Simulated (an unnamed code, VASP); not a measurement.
CaGe2N3: VASP beside the unnamed code

```
CELL_PARAMETERS angstrom
2.98133 -4.40421 0.12332
2.98133 4.40421 0.12332
-0.24286 0.00000 3.55035
ATOMIC_POSITIONS crystal
Ca 0.00000 0.00000 0.00000
Ge 0.36017 0.63983 0.00000
Ge 0.63983 0.36017 0.00000
N 0.50000 0.50000 0.50000
N 0.00000 0.50000 0.00000
N 0.50000 0.00000 0.00000
```

Change from the starting cell: species swapped into the ErB2Rh3 type (C2/m, No. 12).

Alike in both runs: functional PBE; k mesh 8 × 8 × 10; occupations gaussian, width 0.1 eV; no spin polarisation.

The unnamed code relaxed the structure, and its values are those at the end. VASP's run is a single point on that final structure, the one shown.

```csv
,VASP,unnamed code
version,VASP 6.6.1,unnamed code
potentials or method,"VASP PAW PBE potentials, release 64 (Ca_sv, Ge_d, N)","scalar-relativistic, plane waves, PAW"
plane-wave cutoff (eV),520,420
valence electrons in the cell,53,53
```

|  | VASP | unnamed code | unnamed code less VASP |
| --- | --- | --- | --- |
| gap on the k mesh at the Fermi level (eV) | none | none | - |
| pressure (GPa) | -0.2 | 0.0 | +0.22 |
| rms of the force components (eV/Å) | 0.032 | 0.000 | -0.0316 |

A gap of «none» marks a metal or a gap that the smearing closes. The functional is the same, so the differences come from potentials, cutoffs and numerics.

Cost of the runs:

- unnamed code: 12 min of wall time on 1 thread of an Arm Neoverse V1, started by `dft run input.yaml --threads 1 --pin off --max-ram 2560MiB --backend cpu --events-out ev --progress --plain --runs-dir out`.

Each run was timed once on a host shared with other jobs, which can slow it. The unnamed code's time covers its whole relaxation, of 16 steps. The unnamed code was a development build.
